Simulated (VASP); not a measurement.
# SnSeS (P3m1) in VASP: single point with LDA

Aim: the single point of SnSeS with LDA.

Everything below comes from runs of VASP 6.6.1. Logs are shortened: lines on timing, memory, paths and dates and some standing lists are left out, and cuts for length are marked.

### 1 The cell of the first run

Symmetry: P3m1, No. 156, trigonal system. Conventional cell: a = 3.803 Å, b = 3.803 Å, c = 6.222 Å, α = 90.00°, β = 90.00°, γ = 120.00°. Sn (site symmetry 3m) has 3 S at 2.61 Å and 3 Se at 2.69 Å within 3.4 Å. Within 3.5 Å of Se (site symmetry 3m) lie 3 Sn at 2.69 Å. Within 3.4 Å of S (site symmetry 3m) lie 3 Sn at 2.61 Å.

### 2 Single point, LDA

The input, INCAR:

```
PREC     = Accurate       # precision mode
ENCUT    = 500            # plane-wave cutoff, eV
EDIFF    = 1E-6           # SCF threshold, eV
ISMEAR   = 0              # smearing method
SIGMA    = 0.02           # smearing width, eV
LREAL    = False          # projectors in reciprocal space
LASPH    = True           # aspherical terms in the spheres
NELM     = 120            # most SCF steps
ALGO     = Normal         # electronic algorithm
ISIF     = 2              # what is computed and relaxed
LWAVE    = False          # write WAVECAR
LCHARG   = True           # write CHGCAR
LELF     = True           # ELF
LVHAR    = True         
NBANDS   = 20             # bands
GGA_COMPAT= False
```

The input, KPOINTS:

```
Automatic mesh
0
Gamma
  6 6 3
```

The input, POSCAR:

```
SnSeS
1.0
    3.8029362379      0.0000000000      0.0000000000
   -1.9014676132      3.2934390659      0.0000000000
    0.0000000000      0.0000000000      6.2218046689
Sn Se S
1 1 1
Direct
    0.3333333333      0.6666666667      0.0076460000
    0.0000000000      0.0000000000      0.7577100000
    0.6666666667      0.3333333333      0.2346450000
```

Potentials or basis: VASP PAW LDA potentials, release 64 (Sn_d, Se, S).

Started as:

```bash
$ cat potpaw_LDA.64/Sn_d/POTCAR potpaw_LDA.64/Se/POTCAR potpaw_LDA.64/S/POTCAR > POTCAR
$ mpirun -np 1 vasp_std > vasp.out
```

OUTCAR:

```text
PREC = Accurate
   ENCUT = 500
   EDIFF = 1E-6
   ISMEAR = 0
   LREAL = False
   LASPH = True
   NELM = 120
   ISIF = 2

 ion  position               nearest neighbor table
   1  0.333  0.667  0.008-   3 2.61   3 2.61   3 2.61   2 2.69   2 2.69   2 2.69
   2  0.000  0.000  0.758-   1 2.69   1 2.69   1 2.69
   3  0.667  0.333  0.235-   1 2.61   1 2.61   1 2.61

  LATTYP: Found a hexagonal cell.
 ALAT       =     3.8029362379
 C/A-ratio  =     1.6360528496

  Lattice vectors:

 A1 = (   3.8029362379,   0.0000000000,   0.0000000000)
 A2 = (  -1.9014676132,   3.2934390659,   0.0000000000)
 A3 = (   0.0000000000,   0.0000000000,   6.2218046689)

Analysis of symmetry for initial positions (statically):
=====================================================================
 Subroutine PRICEL returns:
 Original cell was already a primitive cell.

 Routine SETGRP: Setting up the symmetry group for a
 hexagonal supercell.

 Subroutine GETGRP returns: Found  6 space group operations
 (whereof  6 operations were pure point group operations)
 out of a pool of 24 trial point group operations.

The static configuration has the point symmetry C_3v.

Analysis of symmetry for dynamics (positions and initial velocities):
=====================================================================
 Subroutine PRICEL returns:
 Original cell was already a primitive cell.

 Routine SETGRP: Setting up the symmetry group for a
 hexagonal supercell.

 Subroutine GETGRP returns: Found  6 space group operations
 (whereof  6 operations were pure point group operations)
 out of a pool of 24 trial point group operations.

The dynamic configuration has the point symmetry C_3v.

 Subroutine INISYM returns: Found  6 space group operations
 (whereof  6 operations are pure point group operations),
 and found     1 'primitive' translations

----------------------------------------------------------------------------------------

                                     Primitive cell

  volume of cell :      77.9265

  direct lattice vectors                    reciprocal lattice vectors
     3.802936238  0.000000000  0.000000000     0.262954711  0.151816948  0.000000000
    -1.901467613  3.293439066  0.000000000     0.000000000  0.303633977  0.000000000
     0.000000000  0.000000000  6.221804669     0.000000000  0.000000000  0.160725071

  length of vectors
     3.802936238  3.802935703  6.221804669     0.303633934  0.303633977  0.160725071

  position of ions in fractional coordinates (direct lattice)
     0.333333333  0.666666667  0.007646000
     0.000000000  0.000000000  0.757710000
     0.666666667  0.333333333  0.234645000

  ion indices of the primitive-cell ions
   primitive index   ion index
                 1           1
                 2           2
                 3           3

----------------------------------------------------------------------------------------

 KPOINTS: Automatic mesh

Automatic generation of k-mesh.
 Grid dimensions read from file:
 generate k-points for:    6    6    3

 Generating k-lattice:

  Cartesian coordinates                     Fractional coordinates (reciprocal lattice)
     0.043825785  0.025302825  0.000000000     0.166666667 -0.000000000  0.000000000
     0.000000000  0.050605663  0.000000000     0.000000000  0.166666667  0.000000000
     0.000000000  0.000000000  0.053575024     0.000000000  0.000000000  0.333333333

  Length of vectors
     0.050605656  0.050605663  0.053575024

  Shift w.r.t. Gamma in fractional coordinates (k-lattice)
     0.000000000  0.000000000  0.000000000

 Subroutine IBZKPT returns following result:
 ===========================================

 Found     17 irreducible k-points:

 Following reciprocal coordinates:
            Coordinates               Weight
  0.000000  0.000000  0.000000      1.000000
  0.166667  0.000000  0.000000      6.000000
  0.333333 -0.000000  0.000000      6.000000
  0.500000  0.000000  0.000000      3.000000
  0.166667  0.166667  0.000000      6.000000
  0.333333  0.166667  0.000000     12.000000
[... 9 lines left out ...]
 -0.166667  0.500000  0.333333     12.000000
  0.333333  0.333333  0.333333      4.000000
   k-points           NKPTS =     17   k-points in BZ     NKDIM =     17   number of bands    NBANDS=     20
   number of dos      NEDOS =    301   number of ions     NIONS =      3
   total plane-waves  NPLWV =  37632
   dimension x,y,z NGX =    28 NGY =   28 NGZ =   48
   dimension x,y,z NGXF=    56 NGYF=   56 NGZF=   96
   ions per type =               1   1   1
   NGX,Y,Z   is equivalent  to a cutoff of  12.24, 12.24, 12.83 a.u.
   NGXF,Y,Z  is equivalent  to a cutoff of  24.48, 24.48, 25.65 a.u.
 SYSTEM =  unknown system
   PREC   = accura    normal or accurate (medium, high low for compatibility)
   ISTART =      0    job   : 0-new  1-cont  2-samecut
   ICHARG =      2    charge: 1-file 2-atom 10-const
   ISPIN  =      1    spin polarized calculation?
   LNONCOLLINEAR =      F non collinear calculations
   LSORBIT =      F    spin-orbit coupling
   LASPH  =      T    aspherical Exc in radial PAW
   ENCUT  =  500.0 eV  36.75 Ry    6.06 a.u.   6.93  6.93 11.34*2*pi/ulx,y,z
   NELM   =    120;   NELMIN=  2; NELMDL= -5     # of ELM steps
   EDIFF  = 0.1E-05   stopping-criterion for ELM
   LREAL  =      F    real-space projection
   EDIFFG = 0.1E-04   stopping-criterion for IOM
   NSW    =      0    number of steps for IOM
   IBRION =     -1    ionic relax: 0-MD 1-quasi-New 2-CG
   NFREE  =      0    steps in history (QN), initial steepest desc. (CG)
   ISIF   =      2    stress and relaxation
   ISYM   =      2    0-nonsym 1-usesym 2-fastsym
   POTIM  = 0.5000    time-step for ionic-motion
   TEBEG  =    0.0;   TEEND  =   0.0 temperature during run
   PSTRESS=    0.0 pullay stress
   NELECT =      26.0000    total number of electrons
   NUPDOWN=      -1.0000    fix difference up-down
   EMIN   =  10.00;   EMAX   =-10.00  energy-range for DOS
   EFERMI =   0.00;   METHOD = LEGACY
   ISMEAR =     0;   SIGMA  =   0.02  broadening in eV -4-tet -1-fermi 0-gaus
   EFERMI_NEDOS =   21; number of points for ismear=-14 and -15
   IALGO  =     38    algorithm
   IMIX   =      4    mixing-type and parameters
     AMIX     =   0.40;   BMIX     =  1.00
     AMIX_MAG =   1.60;   BMIX_MAG =  1.00
  volume/ion in A,a.u.               =      25.98       175.29
  Fermi-wavevector in a.u.,A,eV,Ry     =   1.135458  2.145704 17.541502  1.289264
  Thomas-Fermi vector in A             =   2.272162
   LORBIT       =      0    0 simple, 1 ext, 2 COOP (PROOUT), +10 PAW based schemes
   GGA     = CA    functional components
   LHFCALC =     F    Hartree Fock is set to
   AEXX    =    0.0000 exact exchange contribution
   IVDW    =     0    specifies the selected vdW correction
   LEPSILON=     F    determine dielectric tensor
   LRPA    =     F    only Hartree local field effects (RPA)
 non-spin polarized calculation
 Gauss-broadening in eV      SIGMA  =   0.02
  energy-cutoff  :      500.00
  volume of cell :       77.93
 maximum number of plane-waves:      1986
   NGX = 13   NGY = 13   NGZ = 23

 number of electron      26.0000000 magnetization

 Free energy of the ion-electron system (eV)
  ---------------------------------------------------
  ext. energy  EPLUGINS =         0.00000000
  ---------------------------------------------------
  free energy    TOTEN  =       -14.30697754 eV

  energy without entropy =      -14.30697754  energy(sigma->0) =      -14.30697754

 E-fermi :   3.5628     XC(G=0):  -9.5082

 val. band max:        3.4626757143   @ k =   0.0000   0.0000   0.0000
 cond. band min:       4.4427548451   @ k =   0.5000   0.0000   0.3333
 fundamental gap:      0.9800791307
 Fermi energy:         3.5627744535

 k-point     1 :       0.0000    0.0000    0.0000
  band No.  band energies     occupation
      1     -17.4871      2.00000
      2     -17.4871      2.00000
      3     -17.4550      2.00000
      4     -17.4343      2.00000
      5     -17.4343      2.00000
      6     -10.0997      2.00000
[... 12 lines left out ...]
     19      12.5713      0.00000
     20      12.5713      0.00000

 k-point     2 :       0.1667    0.0000    0.0000
  band No.  band energies     occupation
      1     -17.5013      2.00000
      2     -17.4790      2.00000
      3     -17.4478      2.00000
      4     -17.4382      2.00000
      5     -17.4309      2.00000
      6      -9.8246      2.00000
[... 12 lines left out ...]
     19      12.0980      0.00000
     20      12.7017      0.00000

 k-point     3 :       0.3333   -0.0000    0.0000
  band No.  band energies     occupation
      1     -17.5321      2.00000
      2     -17.4705      2.00000
      3     -17.4531      2.00000
      4     -17.4236      2.00000
      5     -17.4159      2.00000
      6      -9.0853      2.00000
[... 12 lines left out ...]
     19      12.2390      0.00000
     20      12.9913      0.00000

 k-point     4 :       0.5000    0.0000    0.0000
  band No.  band energies     occupation
      1     -17.5480      2.00000
      2     -17.4694      2.00000
      3     -17.4577      2.00000
      4     -17.4139      2.00000
      5     -17.4051      2.00000
      6      -8.4350      2.00000
[... 12 lines left out ...]
     19      12.9280      0.00000
     20      13.7778      0.00000

 k-point     5 :       0.1667    0.1667    0.0000
  band No.  band energies     occupation
      1     -17.5173      2.00000
      2     -17.4782      2.00000
      3     -17.4433      2.00000
      4     -17.4388      2.00000
      5     -17.4181      2.00000
      6      -9.3114      2.00000
[... 12 lines left out ...]
     19      10.8347      0.00000
     20      13.2284      0.00000
[... 192 lines left out ...]
      6      -9.2396      2.00000
[... 12 lines left out ...]
     19      11.6545      0.00000
     20      12.4426      0.00000

 k-point    15 :       0.3333    0.1667    0.3333
  band No.  band energies     occupation
      1     -17.5328      2.00000
      2     -17.4816      2.00000
      3     -17.4479      2.00000
      4     -17.4226      2.00000
      5     -17.4099      2.00000
      6      -8.4652      2.00000
[... 12 lines left out ...]
     19      12.4175      0.00000
     20      13.2805      0.00000

 k-point    16 :      -0.1667    0.5000    0.3333
  band No.  band energies     occupation
      1     -17.5328      2.00000
      2     -17.4816      2.00000
      3     -17.4479      2.00000
      4     -17.4226      2.00000
      5     -17.4099      2.00000
      6      -8.4661      2.00000
[... 12 lines left out ...]
     19      11.8611      0.00000
     20      13.0856      0.00000

 k-point    17 :       0.3333    0.3333    0.3333
  band No.  band energies     occupation
      1     -17.5095      2.00000
      2     -17.5089      2.00000
      3     -17.4290      2.00000
      4     -17.4281      2.00000
      5     -17.4194      2.00000
      6      -8.0398      2.00000
[... 12 lines left out ...]
     19      12.1440      0.00000
     20      12.6253      0.00000

------------------------ aborting loop because EDIFF is reached ----------------------------------------

  FORCE on cell =-STRESS in cart. coord.  units (eV):
  Direction    XX          YY          ZZ          XY          YZ          ZX
  --------------------------------------------------------------------------------------
  -------------------------------------------------------------------------------------
  Total       -1.5615088     -1.5615085     -0.3022845     -0.0000002      0.0000000      0.0000000
  in kB      -32.1047994    -32.1047931     -6.2150039     -0.0000049      0.0000000      0.0000000
  external PRESSURE =     -23.4748655 kB  Pullay stress =       0.0000000 kB

 VOLUME and BASIS-vectors are now :
 -----------------------------------------------------------------------------
  energy-cutoff  :      500.00
  volume of cell :       77.93
      direct lattice vectors                 reciprocal lattice vectors
     3.802936238  0.000000000  0.000000000     0.262954711  0.151816948  0.000000000
    -1.901467613  3.293439066  0.000000000     0.000000000  0.303633977  0.000000000
     0.000000000  0.000000000  6.221804669     0.000000000  0.000000000  0.160725071

 POSITION                                       TOTAL-FORCE (eV/Angst)
 -----------------------------------------------------------------------------------
      0.00000      2.19563      0.04757         0.000000     -0.000000      0.014607
      0.00000      0.00000      4.71432         0.000000     -0.000000     -0.119612
      1.90147      1.09781      1.45992        -0.000000      0.000000      0.105006
 -----------------------------------------------------------------------------------
    total drift:                                0.000001      0.000001     -0.000622

  FREE ENERGIE OF THE ION-ELECTRON SYSTEM (eV)
  ---------------------------------------------------
  free  energy   TOTEN  =       -14.3069775398 eV

  energy  without entropy=      -14.3069775398  energy(sigma->0) =      -14.30697754
```

It took 19 s on 1 thread of Intel Xeon 8481C, shared host; peak memory 0.17 GiB.

What came out:

* Free energy: -14.3070 eV
* Pressure: -2.3 GPa
* Largest force: 0.120 eV/Å
* Band gap on the k mesh: 0.98 eV (least direct gap 1.12 eV)

Forces in eV/Å, atoms in the order of the input:
```
Sn   0.000  0.000  0.015
Se   0.000  0.000 -0.120
S    0.000  0.000  0.105
```

Stress tensor (GPa, compression positive):
```
-3.21  0.00  0.00
 0.00 -3.21  0.00
 0.00  0.00 -0.62
```

Levels at points of the mesh, in eV from the valence-band top:
```tsv
k point	band 11	band 12	band 13	band 14	band 15	band 16
(0.00, 0.00, 0.00)	-0.09	-0.09	0.00	1.12	3.05	4.77
(0.50, 0.00, 0.00)	-2.46	-0.81	-0.23	1.20	4.00	5.81
```

Caveat: spin-orbit coupling is left out, which moves the levels of the heavy elements.
